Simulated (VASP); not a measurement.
# Si12H4SN16F10 in VASP: single point with PBE+D3(BJ)

Aim: the single point of Si12H4SN16F10 with PBE+D3(BJ).

Everything below comes from runs of VASP 6.6.1. Logs are shortened: lines on timing, memory, paths and dates and some standing lists are left out, and cuts for length are marked.

### Step 1. The cell of the first run

The cell holds a slab with vacuum, 43 atoms: a = 5.823 Å, b = 7.619 Å, c = 29.744 Å, α = 90.00°, β = 90.00°, γ = 90.00°.

### Step 2. Single point, PBE+D3(BJ)

INCAR

```
PREC = Accurate
ENCUT = 520
EDIFF = 1E-6
ISMEAR = 0
SIGMA = 0.05
LREAL = Auto
LASPH = True
NELM = 100
ALGO = Normal
ISIF = 2
LWAVE = False
LCHARG = False
LDIPOL = True
IDIPOL = 3
DIPOL = 0.5 0.5 0.460
GGA = PE
IVDW = 12
NBANDS = 131
```

KPOINTS

```
Automatic mesh
0
Gamma
  3 2 1
```

POSCAR

```
Si12H4SN16F10
1.0
    5.8226178725      0.0000000000      0.0000000000
    0.0000000000      7.6192383080      0.0000000000
    0.0000000000      0.0000000000     29.7435573007
Si N F H S
12 16 10 4 1
Direct
    0.3750000000      0.5290403536      0.3231354607
    0.8750000000      0.5290403536      0.3231354607
    0.1250000000      0.2098373768      0.3617545415
    0.6250000000      0.2098373768      0.3617545415
    0.1250000000      0.8192029767      0.3746394452
    0.6250000000      0.8192029767      0.3746394452
    0.3750457284      0.1759666263      0.4519562405
    0.8749542066      0.1759665298      0.4519562617
    0.3750453474      0.7842818158      0.4646927613
    0.8749546512      0.7842816405      0.4646927546
    0.1250000274      0.4646131997      0.5026475493
    0.6249999001      0.4645694291      0.5028707815
    0.1250000000      0.0000000000      0.3393102548
    0.6250000000      0.0000000000      0.3393102548
    0.1250000000      0.6350876233      0.3400621288
    0.6250000000      0.6350876233      0.3400621288
    0.3750000000      0.3200857035      0.3466918388
    0.8750000000      0.3200857035      0.3466918388
    0.3750000000      0.8150019198      0.4066288161
    0.8750000000      0.8150019198      0.4066288161
    0.1249999282      0.1852078169      0.4197738694
    0.6250000081      0.1850604888      0.4197582674
    0.1250000375      0.6729153391      0.4799687722
    0.6249999664      0.6729348011      0.4801310496
    0.3751054539      0.3571088132      0.4879765661
    0.8748944893      0.3571086203      0.4879766577
    0.3750011156     -0.0065631767      0.4856392432
    0.8749988146     -0.0065634236      0.4856392095
    0.3749981712      0.5107079379      0.2695078242
    0.8750019079      0.5107079794      0.2695078226
    0.1249999336      0.4868215681      0.5562393527
    0.6249995709      0.4860422261      0.5565354215
    0.2815286706      0.3140457220      0.7029891341
   -0.0315353632      0.6582217703      0.7029967645
    0.3501854322      0.6056778736      0.7029993716
   -0.1001955926      0.3665903093      0.7029938800
    0.1249949907      0.4861165090      0.7565676910
    0.1249961822      0.4861477203      0.6494674266
    0.1250000143      0.9813116795      0.3055773027
    0.6249999738      0.9813089193      0.3055771973
    0.3751159087      0.0127848067      0.5194115157
    0.8748836729      0.0127832709      0.5194115174
    0.1249964083      0.4861468686      0.7029185914
```

Potentials or basis: VASP PAW PBE potentials, release 64 (Si, N, F, H, S).

Command:

```bash
cat potpaw_PBE.64/Si/POTCAR potpaw_PBE.64/N/POTCAR potpaw_PBE.64/F/POTCAR potpaw_PBE.64/H/POTCAR potpaw_PBE.64/S/POTCAR > POTCAR
mpirun -np 1 vasp_std > vasp.out
```

OUTCAR:

```text
PREC = Accurate
   ENCUT = 520
   EDIFF = 1E-6
   ISMEAR = 0
   LREAL = Auto
   LASPH = True
   NELM = 100
   ISIF = 2
   GGA = PE
   IVDW = 12
 IVDW          = 12

 ion  position               nearest neighbor table
   1  0.375  0.529  0.323-  29 1.60  16 1.74  15 1.74  17 1.74   2 2.91   2 2.91   6 3.06   5 3.06
                             4 3.06   3 3.06
   2  0.875  0.529  0.323-  30 1.60  16 1.74  15 1.74  18 1.74   1 2.91   1 2.91   6 3.06   5 3.06
                             4 3.06   3 3.06
   3  0.125  0.210  0.362-  13 1.73  21 1.74  18 1.74  17 1.74   4 2.91   4 2.91   5 3.00   2 3.06
                             1 3.06   7 3.06   8 3.06
   4  0.625  0.210  0.362-  14 1.73  22 1.74  18 1.74  17 1.74   3 2.91   3 2.91   6 3.00   2 3.06
                             1 3.06   7 3.06   8 3.06
   5  0.125  0.819  0.375-  13 1.73  19 1.74  20 1.74  15 1.74   6 2.91   6 2.91   3 3.00   2 3.06
                             1 3.06  10 3.06   9 3.06
   6  0.625  0.819  0.375-  14 1.73  19 1.74  20 1.74  16 1.74   5 2.91   5 2.91   4 3.00   2 3.06
                             1 3.06  10 3.06   9 3.06
   7  0.375  0.176  0.452-  27 1.71  22 1.74  21 1.74  25 1.75   8 2.91   8 2.91   9 3.01  11 3.04
                            12 3.04   4 3.06   3 3.06
   8  0.875  0.176  0.452-  28 1.71  22 1.74  21 1.74  26 1.75   7 2.91   7 2.91  10 3.01  11 3.04
                            12 3.04   4 3.06   3 3.06
   9  0.375  0.784  0.465-  27 1.71  19 1.74  23 1.75  24 1.75  10 2.91  10 2.91   7 3.01  11 3.05
[... 22 lines left out ...]
  28  0.875  0.993  0.486-  42 1.02  10 1.71   8 1.71
  29  0.375  0.511  0.270-   1 1.60
  30  0.875  0.511  0.270-   2 1.60
  31  0.125  0.487  0.556-  11 1.60
  32  0.625  0.486  0.557-  12 1.60
  33  0.282  0.314  0.703-  43 1.60
  34  0.968  0.658  0.703-  43 1.60
  35  0.350  0.606  0.703-  43 1.60
  36  0.900  0.367  0.703-  43 1.60
  37  0.125  0.486  0.757-  43 1.60
  38  0.125  0.486  0.649-  43 1.59
  39  0.125  0.981  0.306-  13 1.01
  40  0.625  0.981  0.306-  14 1.01
  41  0.375  0.013  0.519-  27 1.02
  42  0.875  0.013  0.519-  28 1.02
  43  0.125  0.486  0.703-  38 1.59  37 1.60  35 1.60  36 1.60  34 1.60  33 1.60

  LATTYP: Found a simple orthorhombic cell.
 ALAT       =     5.8226178725
 B/A-ratio  =     1.3085588776
 C/A-ratio  =     5.1082791198

  Lattice vectors:

 A1 = (   5.8226178725,   0.0000000000,   0.0000000000)
 A2 = (   0.0000000000,   7.6192383080,   0.0000000000)
 A3 = (   0.0000000000,   0.0000000000,  29.7435573007)

Analysis of symmetry for initial positions (statically):
=====================================================================
 Subroutine PRICEL returns:
 Original cell was already a primitive cell.

 Routine SETGRP: Setting up the symmetry group for a
 simple orthorhombic supercell.

 Subroutine GETGRP returns: Found  1 space group operations
 (whereof  1 operations were pure point group operations)
 out of a pool of  8 trial point group operations.

The static configuration has the point symmetry C_1 .

Analysis of symmetry for dynamics (positions and initial velocities):
=====================================================================
 Subroutine PRICEL returns:
 Original cell was already a primitive cell.

 Routine SETGRP: Setting up the symmetry group for a
 simple orthorhombic supercell.

 Subroutine GETGRP returns: Found  1 space group operations
 (whereof  1 operations were pure point group operations)
 out of a pool of  8 trial point group operations.

The dynamic configuration has the point symmetry C_1 .

 Subroutine INISYM returns: Found  1 space group operations
 (whereof  1 operations are pure point group operations),
 and found     1 'primitive' translations

----------------------------------------------------------------------------------------

                                     Primitive cell

  volume of cell :    1319.5406

  direct lattice vectors                    reciprocal lattice vectors
     5.822617873  0.000000000  0.000000000     0.171744054  0.000000000  0.000000000
     0.000000000  7.619238308  0.000000000     0.000000000  0.131246715  0.000000000
     0.000000000  0.000000000 29.743557301     0.000000000  0.000000000  0.033620726

  length of vectors
     5.822617873  7.619238308 29.743557301     0.171744054  0.131246715  0.033620726

  position of ions in fractional coordinates (direct lattice)
     0.375000000  0.529040354  0.323135461
     0.875000000  0.529040354  0.323135461
     0.125000000  0.209837377  0.361754541
[... 94 lines left out ...]

 Generating k-lattice:

  Cartesian coordinates                     Fractional coordinates (reciprocal lattice)
     0.057248018  0.000000000  0.000000000     0.333333333  0.000000000  0.000000000
     0.000000000  0.065623358  0.000000000     0.000000000  0.500000000  0.000000000
     0.000000000  0.000000000  0.033620726     0.000000000  0.000000000  1.000000000

  Length of vectors
     0.057248018  0.065623358  0.033620726

  Shift w.r.t. Gamma in fractional coordinates (k-lattice)
     0.000000000  0.000000000  0.000000000

 Subroutine IBZKPT returns following result:
 ===========================================

 Found      4 irreducible k-points:

 Following reciprocal coordinates:
            Coordinates               Weight
  0.000000  0.000000  0.000000      1.000000
  0.333333  0.000000  0.000000      2.000000
  0.000000  0.500000  0.000000      1.000000
  0.333333  0.500000  0.000000      2.000000
   k-points           NKPTS =      4   k-points in BZ     NKDIM =      4   number of bands    NBANDS=    131
   number of dos      NEDOS =    301   number of ions     NIONS =     43
   total plane-waves  NPLWV = 645120
   dimension x,y,z NGX =    48 NGY =   60 NGZ =  224
   dimension x,y,z NGXF=    96 NGYF=  120 NGZF=  448
   ions per type =              12  16  10   4   1
   NGX,Y,Z   is equivalent  to a cutoff of  13.70, 13.09, 12.52 a.u.
   NGXF,Y,Z  is equivalent  to a cutoff of  27.41, 26.18, 25.04 a.u.
 SYSTEM =  unknown system
   PREC   = accura    normal or accurate (medium, high low for compatibility)
   ISTART =      0    job   : 0-new  1-cont  2-samecut
   ICHARG =      2    charge: 1-file 2-atom 10-const
   ISPIN  =      1    spin polarized calculation?
   LNONCOLLINEAR =      F non collinear calculations
   LSORBIT =      F    spin-orbit coupling
   LASPH  =      T    aspherical Exc in radial PAW
   ENCUT  =  520.0 eV  38.22 Ry    6.18 a.u.  10.83 14.17 55.30*2*pi/ulx,y,z
   NELM   =    100;   NELMIN=  2; NELMDL= -5     # of ELM steps
   EDIFF  = 0.1E-05   stopping-criterion for ELM
   LREAL  =      T    real-space projection
   EDIFFG = 0.1E-04   stopping-criterion for IOM
   NSW    =      0    number of steps for IOM
   IBRION =     -1    ionic relax: 0-MD 1-quasi-New 2-CG
   NFREE  =      0    steps in history (QN), initial steepest desc. (CG)
   ISIF   =      2    stress and relaxation
   ISYM   =      2    0-nonsym 1-usesym 2-fastsym
   POTIM  = 0.5000    time-step for ionic-motion
   TEBEG  =    0.0;   TEEND  =   0.0 temperature during run
   PSTRESS=    0.0 pullay stress
   NELECT =     208.0000    total number of electrons
   NUPDOWN=      -1.0000    fix difference up-down
   EMIN   =  10.00;   EMAX   =-10.00  energy-range for DOS
   EFERMI =   0.00;   METHOD = LEGACY
   ISMEAR =     0;   SIGMA  =   0.05  broadening in eV -4-tet -1-fermi 0-gaus
   EFERMI_NEDOS =   21; number of points for ismear=-14 and -15
   IALGO  =     38    algorithm
   IMIX   =      4    mixing-type and parameters
     AMIX     =   0.40;   BMIX     =  1.00
     AMIX_MAG =   1.60;   BMIX_MAG =  1.00
  volume/ion in A,a.u.               =      30.69       207.09
  Fermi-wavevector in a.u.,A,eV,Ry     =   0.884345  1.671170 10.640653  0.782066
  Thomas-Fermi vector in A             =   2.005233
   LORBIT       =      0    0 simple, 1 ext, 2 COOP (PROOUT), +10 PAW based schemes
   GGA     = PE    functional components
   LHFCALC =     F    Hartree Fock is set to
   AEXX    =    0.0000 exact exchange contribution
   IVDW    =    12    specifies the selected vdW correction
   LEPSILON=     F    determine dielectric tensor
   LRPA    =     F    only Hartree local field effects (RPA)
 non-spin polarized calculation
 Gauss-broadening in eV      SIGMA  =   0.05
  energy-cutoff  :      520.00
  volume of cell :     1319.54
 maximum number of plane-waves:     35560
 NGX is ok and might be reduce to    48
   NGX = 21   NGY = 29   NGZ =111

 number of electron     207.9999911 magnetization

 dipolmoment           0.000000      0.000000      0.057306 electrons x Angstroem

 Free energy of the ion-electron system (eV)
  ---------------------------------------------------
  ext. energy  EPLUGINS =         0.00000000
  ---------------------------------------------------
  free energy    TOTEN  =      -291.33601585 eV

  energy without entropy =     -291.33601585  energy(sigma->0) =     -291.33601585

 E-fermi :  -1.9324     XC(G=0):  -4.0251

 val. band max:       -2.2340637647   @ k =   0.0000   0.5000   0.0000
 cond. band min:       0.0038155914   @ k =   0.0000   0.0000   0.0000
 fundamental gap:      2.2378793561
 Fermi energy:        -1.9324115303

 k-point     1 :       0.0000    0.0000    0.0000
  band No.  band energies     occupation
      1     -31.5295      2.00000
      2     -28.4834      2.00000
      3     -28.4601      2.00000
      4     -28.4547      2.00000
      5     -27.2345      2.00000
      6     -27.2281      2.00000
[... 465 lines left out ...]
    115       3.5004      0.00000
    116       3.6843      0.00000
 [bands above 116 left out]

------------------------ aborting loop because EDIFF is reached ----------------------------------------

 vacuum level on the upper side and lower side of the slab       (xc-potential included)         0.103        -0.154

 Edisp (eV)   -5.68780

 E8    (eV) :    -2.0113

  FORCE on cell =-STRESS in cart. coord.  units (eV):
  Direction    XX          YY          ZZ          XY          YZ          ZX
  --------------------------------------------------------------------------------------
  -------------------------------------------------------------------------------------
  Total       0.50874     0.15274    -0.92179     0.00137    -0.17047     0.00140
  in kB       0.61771     0.18546    -1.11923     0.00166    -0.20699     0.00170
  external pressure =       -0.11 kB  Pullay stress =        0.00 kB

 VOLUME and BASIS-vectors are now :
 -----------------------------------------------------------------------------
  energy-cutoff  :      520.00
  volume of cell :     1319.54
      direct lattice vectors                 reciprocal lattice vectors
     5.822617873  0.000000000  0.000000000     0.171744054  0.000000000  0.000000000
     0.000000000  7.619238308  0.000000000     0.000000000  0.131246715  0.000000000
     0.000000000  0.000000000 29.743557301     0.000000000  0.000000000  0.033620726

 POSITION                                       TOTAL-FORCE (eV/Angst)
 -----------------------------------------------------------------------------------
      2.18348      4.03088      9.61120         0.000019      0.030302      1.123314
      5.09479      4.03088      9.61120        -0.000209      0.030311      1.123328
      0.72783      1.59880     10.75987        -0.000090     -0.381284     -0.398198
      3.63914      1.59880     10.75987        -0.000101     -0.385032     -0.403441
      0.72783      6.24170     11.14311        -0.000115      0.412938     -0.542120
      3.63914      6.24170     11.14311        -0.000063      0.418315     -0.545401
[... 35 lines left out ...]
      5.09411      0.09740     15.44915        -0.000087     -0.000013     -0.000136
      0.72781      3.70407     20.90730         0.000192      0.000564     -0.005091
 -----------------------------------------------------------------------------------
    total drift:                                0.003624      0.011722      0.002207

  FREE ENERGIE OF THE ION-ELECTRON SYSTEM (eV)
  ---------------------------------------------------
  free  energy   TOTEN  =      -297.0238118757 eV

  energy  without entropy=     -297.0238118757  energy(sigma->0) =     -297.02381188

 vacuum level on the upper side and lower side of the slab         3.742         3.486
```

Wall time 34 min (1 thread of Intel Xeon (Emerald Rapids), shared host); peak memory 1.5 GiB.

What came out:

```yaml
Free_energy: -297.0238 eV
Largest_force: 1.124 eV/Å
Band_gap_on_the_k_mesh: 2.24 eV (least direct gap 2.26 eV)
Dispersion_energy_per_atom: -0.132 eV
```

Forces in eV/Å, atoms in the order of the input:
```
Si   0.000  0.030  1.123
Si   0.000  0.030  1.123
Si   0.000 -0.381 -0.398
Si   0.000 -0.385 -0.403
Si   0.000  0.413 -0.542
Si   0.000  0.418 -0.545
Si  -0.001 -0.008  0.001
Si   0.001 -0.008  0.001
Si   0.001  0.009 -0.001
Si  -0.001  0.009 -0.001
Si   0.000 -0.022 -0.230
Si   0.000 -0.021 -0.225
N    0.000  0.103  0.905
N    0.000  0.103  0.900
N    0.000 -0.395 -0.634
N    0.000 -0.396 -0.634
N    0.000  0.460 -0.452
N    0.000  0.460 -0.452
N    0.009 -0.217  0.226
N   -0.009 -0.217  0.226
N    0.000  0.005 -0.003
N    0.000  0.007 -0.002
N    0.000 -0.006 -0.004
N    0.000 -0.008 -0.003
N   -0.001  0.005  0.000
N    0.001  0.005  0.000
N    0.000 -0.001 -0.004
N    0.000 -0.001 -0.004
F    0.000 -0.024 -0.214
F    0.000 -0.024 -0.214
F    0.000  0.027  0.233
F    0.000  0.021  0.214
F    0.059 -0.086  0.003
F   -0.060  0.088  0.002
F    0.090  0.062  0.005
F   -0.087 -0.062  0.004
F    0.000  0.002  0.113
F    0.000  0.001 -0.117
H    0.000  0.001  0.003
H    0.000  0.001  0.003
H    0.000  0.000  0.000
H    0.000  0.000  0.000
S    0.000  0.001 -0.005
```

Levels at points of the mesh, in eV from the valence-band top:
| k point | band 100 | band 101 | band 102 | band 103 | band 104 | band 105 | band 106 | band 107 | band 108 | band 109 |
| --- | --- | --- | --- | --- | --- | --- | --- | --- | --- | --- |
| (0.00, 0.00, 0.00) | -1.48 | -1.36 | -1.23 | -0.26 | -0.02 | 2.24 | 3.82 | 4.10 | 4.28 | 4.41 |
| (0.00, 0.50, 0.00) | -1.62 | -1.58 | -1.57 | -0.24 | 0.00 | 2.28 | 4.31 | 4.36 | 4.39 | 4.49 |
